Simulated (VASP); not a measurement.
# AlCo in VASP: notebook

AlCo is run at these levels: PBE; tasks: single point.

Program: VASP 6.6.1. These are calculated values, not measurements. Logs are shortened: lines on timing, memory, paths and dates and some standing lists are left out, and cuts for length are marked.

### 1 The cell of the first run

The cell holds a wire or tube with vacuum around it, 8 atoms: a = 11.300 Å, b = 13.300 Å, c = 4.707 Å, α = 90.00°, β = 90.00°, γ = 90.00°.

### 2 Single point, PBE

Contents of INCAR:

```
SYSTEM = AlCo
  ALGO = Normal
  EDIFF = 1E-7
  ENCUT = 520
  GGA = PE
  ISIF = 2
  ISMEAR = 0
  LASPH = .TRUE.
  LCHARG = .FALSE.
  LREAL = .FALSE.
  LWAVE = .FALSE.
  NBANDS = 34
  NELM = 60
  PREC = Accurate
  SIGMA = 0.05
```

Contents of KPOINTS:

```
k-points
0
G
  1 1 11
  0 0 0
```

Contents of POSCAR:

```
AlCo
1.0
   11.3000000000      0.0000000000      0.0000000000
    0.0000000000     13.3000000000      0.0000000000
    0.0000000000      0.0000000000      4.7065725379
Al Co
4 4
Direct
    0.6315049633      0.5000000000      0.0697805493
    0.5000000000      0.3522697387      0.3333333333
    0.5000000000      0.6477302613      0.3333333333
    0.3684950367      0.5000000000      0.5968861174
    0.4048446726      0.5000000000      0.1016087682
    0.5951553274      0.5000000000      0.5650578984
    0.5000000000      0.3802712160      0.8333333333
    0.5000000000      0.6197287840      0.8333333333
```

Potentials or basis: VASP PAW PBE potentials, release 64 (Al, Co).

Started as:

```bash
> cat potpaw_PBE.64/Al/POTCAR potpaw_PBE.64/Co/POTCAR > POTCAR
> mpirun -np 1 vasp_std > vasp.out
```

OUTCAR:

```text
SYSTEM = AlCo
   EDIFF = 1E-7
   ENCUT = 520
   GGA = PE
   ISIF = 2
   ISMEAR = 0
   LASPH = .TRUE.
   LREAL = .FALSE.
   NELM = 60
   PREC = Accurate

 ion  position               nearest neighbor table
   1  0.632  0.500  0.070-   6 2.37   6 2.41   8 2.45   7 2.45   5 2.57   3 2.76   2 2.76
   2  0.500  0.352  0.333-   7 2.38   7 2.38   5 2.49   6 2.49   1 2.76   4 2.76
   3  0.500  0.648  0.333-   8 2.38   8 2.38   5 2.49   6 2.49   1 2.76   4 2.76
   4  0.368  0.500  0.597-   5 2.37   5 2.41   7 2.45   8 2.45   6 2.57   2 2.76   3 2.76
   5  0.405  0.500  0.102-   7 2.30   8 2.30   4 2.37   4 2.41   2 2.49   3 2.49   1 2.57   6 3.06

   6  0.595  0.500  0.565-   7 2.30   8 2.30   1 2.37   1 2.41   2 2.49   3 2.49   4 2.57   5 3.06

   7  0.500  0.380  0.833-   6 2.30   5 2.30   2 2.38   2 2.38   4 2.45   1 2.45
   8  0.500  0.620  0.833-   6 2.30   5 2.30   3 2.38   3 2.38   4 2.45   1 2.45

  LATTYP: Found a simple orthorhombic cell.
 ALAT       =     4.7065725379
 B/A-ratio  =     2.4008978740
 C/A-ratio  =     2.8258355508

  Lattice vectors:

 A1 = (   0.0000000000,   0.0000000000,   4.7065725379)
 A2 = (  11.3000000000,   0.0000000000,   0.0000000000)
 A3 = (   0.0000000000,  13.3000000000,   0.0000000000)

Analysis of symmetry for initial positions (statically):
=====================================================================
 Subroutine PRICEL returns:
 Original cell was already a primitive cell.

 Routine SETGRP: Setting up the symmetry group for a
 simple orthorhombic supercell.

 Subroutine GETGRP returns: Found  4 space group operations
 (whereof  2 operations were pure point group operations)
 out of a pool of  8 trial point group operations.

The static configuration has the point symmetry C_1h.
 The point group associated with its full space group is C_2h.

Analysis of symmetry for dynamics (positions and initial velocities):
=====================================================================
 Subroutine PRICEL returns:
 Original cell was already a primitive cell.

 Routine SETGRP: Setting up the symmetry group for a
 simple orthorhombic supercell.

 Subroutine GETGRP returns: Found  4 space group operations
 (whereof  2 operations were pure point group operations)
 out of a pool of  8 trial point group operations.

The dynamic configuration has the point symmetry C_1h.
 The point group associated with its full space group is C_2h.

 Subroutine INISYM returns: Found  4 space group operations
 (whereof  2 operations are pure point group operations),
 and found     1 'primitive' translations

----------------------------------------------------------------------------------------

                                     Primitive cell

  volume of cell :     707.3508

  direct lattice vectors                    reciprocal lattice vectors
    11.300000000  0.000000000  0.000000000     0.088495575  0.000000000  0.000000000
     0.000000000 13.300000000  0.000000000     0.000000000  0.075187970  0.000000000
     0.000000000  0.000000000  4.706572538     0.000000000  0.000000000  0.212468838

  length of vectors
    11.300000000 13.300000000  4.706572538     0.088495575  0.075187970  0.212468838

  position of ions in fractional coordinates (direct lattice)
     0.631504963  0.500000000  0.069780549
     0.500000000  0.352269739  0.333333333
     0.500000000  0.647730261  0.333333333
     0.368495037  0.500000000  0.596886117
     0.404844673  0.500000000  0.101608768
     0.595155327  0.500000000  0.565057898
     0.500000000  0.380271216  0.833333333
     0.500000000  0.619728784  0.833333333

  ion indices of the primitive-cell ions
   primitive index   ion index
                 1           1
                 2           2
                 3           3
                 4           4
                 5           5
                 6           6
                 7           7
                 8           8

----------------------------------------------------------------------------------------

 KPOINTS: k-points

Automatic generation of k-mesh.
 Grid dimensions read from file:
 generate k-points for:    1    1   11

 Generating k-lattice:

  Cartesian coordinates                     Fractional coordinates (reciprocal lattice)
     0.088495575  0.000000000  0.000000000     1.000000000  0.000000000  0.000000000
     0.000000000  0.075187970  0.000000000     0.000000000  1.000000000  0.000000000
     0.000000000  0.000000000  0.019315349     0.000000000  0.000000000  0.090909091

  Length of vectors
     0.088495575  0.075187970  0.019315349

  Shift w.r.t. Gamma in fractional coordinates (k-lattice)
     0.000000000  0.000000000  0.000000000

 Subroutine IBZKPT returns following result:
 ===========================================

 Found      6 irreducible k-points:

 Following reciprocal coordinates:
            Coordinates               Weight
  0.000000  0.000000  0.000000      1.000000
  0.000000  0.000000  0.090909      2.000000
  0.000000  0.000000  0.181818      2.000000
  0.000000  0.000000  0.272727      2.000000
  0.000000  0.000000  0.363636      2.000000
  0.000000  0.000000  0.454545      2.000000
   k-points           NKPTS =      6   k-points in BZ     NKDIM =      6   number of bands    NBANDS=     34
   number of dos      NEDOS =    301   number of ions     NIONS =      8
   total plane-waves  NPLWV = 302400
   dimension x,y,z NGX =    84 NGY =  100 NGZ =   36
   dimension x,y,z NGXF=   168 NGYF=  200 NGZF=   72
   ions per type =               4   4
   NGX,Y,Z   is equivalent  to a cutoff of  12.36, 12.50, 12.72 a.u.
   NGXF,Y,Z  is equivalent  to a cutoff of  24.72, 25.00, 25.43 a.u.
 SYSTEM =  AlCo
   PREC   = accura    normal or accurate (medium, high low for compatibility)
   ISTART =      0    job   : 0-new  1-cont  2-samecut
   ICHARG =      2    charge: 1-file 2-atom 10-const
   ISPIN  =      1    spin polarized calculation?
   LNONCOLLINEAR =      F non collinear calculations
   LSORBIT =      F    spin-orbit coupling
   LASPH  =      T    aspherical Exc in radial PAW
   ENCUT  =  520.0 eV  38.22 Ry    6.18 a.u.  21.01 24.73  8.75*2*pi/ulx,y,z
   NELM   =     60;   NELMIN=  2; NELMDL= -5     # of ELM steps
   EDIFF  = 0.1E-06   stopping-criterion for ELM
   LREAL  =      F    real-space projection
   EDIFFG = 0.1E-05   stopping-criterion for IOM
   NSW    =      0    number of steps for IOM
   IBRION =     -1    ionic relax: 0-MD 1-quasi-New 2-CG
   NFREE  =      0    steps in history (QN), initial steepest desc. (CG)
   ISIF   =      2    stress and relaxation
   ISYM   =      2    0-nonsym 1-usesym 2-fastsym
   POTIM  = 0.5000    time-step for ionic-motion
   TEBEG  =    0.0;   TEEND  =   0.0 temperature during run
   PSTRESS=    0.0 pullay stress
   NELECT =      48.0000    total number of electrons
   NUPDOWN=      -1.0000    fix difference up-down
   EMIN   =  10.00;   EMAX   =-10.00  energy-range for DOS
   EFERMI =   0.00;   METHOD = LEGACY
   ISMEAR =     0;   SIGMA  =   0.05  broadening in eV -4-tet -1-fermi 0-gaus
   EFERMI_NEDOS =   21; number of points for ismear=-14 and -15
   IALGO  =     38    algorithm
   IMIX   =      4    mixing-type and parameters
     AMIX     =   0.40;   BMIX     =  1.00
     AMIX_MAG =   1.60;   BMIX_MAG =  1.00
  volume/ion in A,a.u.               =      88.42       596.68
  Fermi-wavevector in a.u.,A,eV,Ry     =   0.667744  1.261854  6.066602  0.445883
  Thomas-Fermi vector in A             =   1.742445
   LORBIT       =      0    0 simple, 1 ext, 2 COOP (PROOUT), +10 PAW based schemes
   GGA     = PE    functional components
   LHFCALC =     F    Hartree Fock is set to
   AEXX    =    0.0000 exact exchange contribution
   IVDW    =     0    specifies the selected vdW correction
   LEPSILON=     F    determine dielectric tensor
   LRPA    =     F    only Hartree local field effects (RPA)
 non-spin polarized calculation
 Gauss-broadening in eV      SIGMA  =   0.05
  energy-cutoff  :      520.00
  volume of cell :      707.35
 maximum number of plane-waves:     19099
   NGX = 43   NGY = 49   NGZ = 17

 number of electron      47.9999987 magnetization

 Free energy of the ion-electron system (eV)
  ---------------------------------------------------
  ext. energy  EPLUGINS =         0.00000000
  ---------------------------------------------------
  free energy    TOTEN  =       -36.04574679 eV

  energy without entropy =      -36.02862288  energy(sigma->0) =      -36.03718484

 E-fermi :  -2.4263     XC(G=0):  -3.0661

 val. band max:       -2.4334631304   @ k =   0.0000   0.0000   0.4545
 cond. band min:      -2.3981879363   @ k =   0.0000   0.0000   0.0909
 fundamental gap:      0.0352751940
 Fermi energy:        -2.4262718414

 k-point     1 :       0.0000    0.0000    0.0000
  band No.  band energies     occupation
      1     -10.7257      2.00000
      2      -8.1848      2.00000
      3      -7.8221      2.00000
      4      -6.4731      2.00000
      5      -5.0596      2.00000
      6      -4.8711      2.00000
[... 26 lines left out ...]
     33       1.5311      0.00000
     34       1.6452      0.00000

 k-point     2 :       0.0000    0.0000    0.0909
  band No.  band energies     occupation
      1     -10.6702      2.00000
      2      -8.1356      2.00000
      3      -7.8020      2.00000
      4      -6.4820      2.00000
      5      -5.3033      2.00000
      6      -4.8525      2.00000
[... 26 lines left out ...]
     33       1.5898      0.00000
     34       1.6802      0.00000

 k-point     3 :       0.0000    0.0000    0.1818
  band No.  band energies     occupation
      1     -10.5053      2.00000
      2      -7.9911      2.00000
      3      -7.7753      2.00000
      4      -6.5418      2.00000
      5      -5.5822      2.00000
      6      -4.9916      2.00000
[... 26 lines left out ...]
     33       1.6891      0.00000
     34       1.6914      0.00000

 k-point     4 :       0.0000    0.0000    0.2727
  band No.  band energies     occupation
      1     -10.2377      2.00000
      2      -7.8751      2.00000
      3      -7.7628      2.00000
      4      -6.6262      2.00000
      5      -5.6760      2.00000
      6      -5.2714      2.00000
[... 26 lines left out ...]
     33       1.2626      0.00000
     34       1.4082      0.00000

 k-point     5 :       0.0000    0.0000    0.3636
  band No.  band energies     occupation
      1      -9.8847      2.00000
      2      -8.2236      2.00000
      3      -7.4808      2.00000
      4      -6.5244      2.00000
      5      -5.6395      2.00000
      6      -5.6333      2.00000
[... 26 lines left out ...]
     33       0.5632      0.00000
     34       1.3432      0.00000

 k-point     6 :       0.0000    0.0000    0.4545
  band No.  band energies     occupation
      1      -9.5167      2.00000
      2      -8.6457      2.00000
      3      -7.2367      2.00000
      4      -6.2321      2.00000
      5      -5.9463      2.00000
      6      -5.8438      2.00000
[... 26 lines left out ...]
     33       0.2053      0.00000
     34       1.5655      0.00000

------------------------ aborting loop because EDIFF is reached ----------------------------------------

  FORCE on cell =-STRESS in cart. coord.  units (eV):
  Direction    XX          YY          ZZ          XY          YZ          ZX
  --------------------------------------------------------------------------------------
  -------------------------------------------------------------------------------------
  Total       -0.0219091      0.0579443     -0.0307012      0.0000000      0.0000000     -0.0078032
  in kB       -0.0496249      0.1312462     -0.0695394      0.0000000      0.0000000     -0.0176745
  external PRESSURE =       0.0040273 kB  Pullay stress =       0.0000000 kB

 VOLUME and BASIS-vectors are now :
 -----------------------------------------------------------------------------
  energy-cutoff  :      520.00
  volume of cell :      707.35
      direct lattice vectors                 reciprocal lattice vectors
    11.300000000  0.000000000  0.000000000     0.088495575  0.000000000  0.000000000
     0.000000000 13.300000000  0.000000000     0.000000000  0.075187970  0.000000000
     0.000000000  0.000000000  4.706572538     0.000000000  0.000000000  0.212468838

 POSITION                                       TOTAL-FORCE (eV/Angst)
 -----------------------------------------------------------------------------------
      7.13601      6.65000      0.32843        -0.017112      0.000000     -0.015600
      5.65000      4.68519      1.56886         0.000000     -0.001367      0.000000
      5.65000      8.61481      1.56886         0.000000      0.001367      0.000000
      4.16399      6.65000      2.80929         0.017112      0.000000      0.015600
      4.57474      6.65000      0.47823        -0.016439      0.000000     -0.019125
      6.72526      6.65000      2.65949         0.016439      0.000000      0.019125
      5.65000      5.05761      3.92214         0.000000     -0.021740      0.000000
      5.65000      8.24239      3.92214         0.000000      0.021740      0.000000
 -----------------------------------------------------------------------------------
    total drift:                                0.000000     -0.000000     -0.000000

  FREE ENERGIE OF THE ION-ELECTRON SYSTEM (eV)
  ---------------------------------------------------
  free  energy   TOTEN  =       -36.0457467892 eV

  energy  without entropy=      -36.0286228810  energy(sigma->0) =      -36.03718484
```

Run time: 4.7 min. Hardware: 1 thread of Intel Xeon Platinum 8375C at 2.90GHz (Ice Lake), shared host; peak memory 0.66 GiB.

What came out:

| Property | Result |
| --- | --- |
| Free energy | -36.0457 eV |
| Largest force | 0.025 eV/Å |

Forces on the atoms (eV/Å):
```
Al  -0.017  0.000 -0.016
Al   0.000 -0.001  0.000
Al   0.000  0.001  0.000
Al   0.017  0.000  0.016
Co  -0.016  0.000 -0.019
Co   0.016  0.000  0.019
Co   0.000 -0.022  0.000
Co   0.000  0.022  0.000
```

Levels at points of the mesh, in eV from the Fermi level:
```tsv
k point	band 20	band 21	band 22	band 23	band 24	band 25	band 26	band 27	band 28	band 29
(0.00, 0.00, 0.00)	-0.67	-0.61	-0.48	-0.39	-0.19	0.08	0.32	0.47	0.50	1.25
```

Caveat: the run has no spin polarisation. Spin polarisation is off, so any magnetic state and its effect on volume and gap are missing.

### 3 Single point, PBE

This run uses another cell than the first one.

Contents of INCAR:

```
SYSTEM = AlCo
PREC     = Accurate       ! precision mode
ENCUT    = 520            ! plane-wave cutoff, eV
EDIFF    = 1E-7           ! SCF threshold, eV
ISMEAR   = 0              ! smearing method
SIGMA    = 0.05           ! smearing width, eV
LREAL    = .False.        ! projectors in reciprocal space
LASPH    = .True.         ! aspherical terms in the spheres
NELM     = 60             ! most SCF steps
ALGO     = Normal         ! electronic algorithm
ISIF     = 2              ! what is computed and relaxed
LWAVE    = .False.        ! write WAVECAR
LCHARG   = .True.         ! write CHGCAR
GGA      = PE             ! functional
LELF     = .True.         ! ELF
LVHAR    = .True.       
NBANDS   = 34             ! bands
```

Contents of KPOINTS:

```
Automatic mesh
0
Gamma
  1 1 11
  0 0 0
```

Contents of POSCAR:

```
AlCo
1.0
   11.3000000000      0.0000000000      0.0000000000
    0.0000000000     13.3000000000      0.0000000000
    0.0000000000      0.0000000000      4.9396398748
Al Co
4 4
Direct
    0.6030340074      0.5000000000      0.0000000000
    0.5000000000      0.3483759749      0.3333333333
    0.5000000000      0.6516240251      0.3333333333
    0.3969659926      0.5000000000      0.6666666667
    0.3969659926      0.5000000000      0.1666666667
    0.6030340074      0.5000000000      0.5000000000
    0.5000000000      0.3483759749      0.8333333333
    0.5000000000      0.6516240251      0.8333333333
```

Potentials or basis: VASP PAW PBE potentials, release 64 (Al, Co).

Started as:

```bash
> cat potpaw_PBE.64/Al/POTCAR potpaw_PBE.64/Co/POTCAR > POTCAR
> mpirun -np 1 vasp_std > vasp.out
```

Wall time 5.9 min (1 thread of Intel Xeon Platinum 8375C at 2.90GHz (Ice Lake), shared host); peak memory 0.71 GiB.

It converged, with:

- Free energy: -34.9062 eV
- Largest force: 1.359 eV/Å
- Band gap on the k mesh: zero (bands 24 and 25 overlap by 0.02 eV)

Forces in eV/Å, atoms in the order of the input:
```
Al  -0.286  0.000 -0.055
Al   0.000  0.568  0.000
Al   0.000 -0.568  0.000
Al   0.286  0.000  0.055
Co   0.779  0.000 -0.276
Co  -0.779  0.000  0.276
Co   0.000  1.359  0.000
Co   0.000 -1.359  0.000
```

Levels at points of the mesh, in eV from the Fermi level:
```
           k point  band 21  band 22  band 23  band 24  band 25  band 26  band 27  band 28
(0.00, 0.00, 0.00)    -0.29    -0.21    -0.20    -0.11     0.30     0.31     0.42     0.83
```

Caveat: the run has no spin polarisation. Spin polarisation is off, so any magnetic state and its effect on volume and gap are missing.

(Continued in part 2 of 2.)

The gap in the log of VASP goes by the Fermi energy; the results here count the filled bands.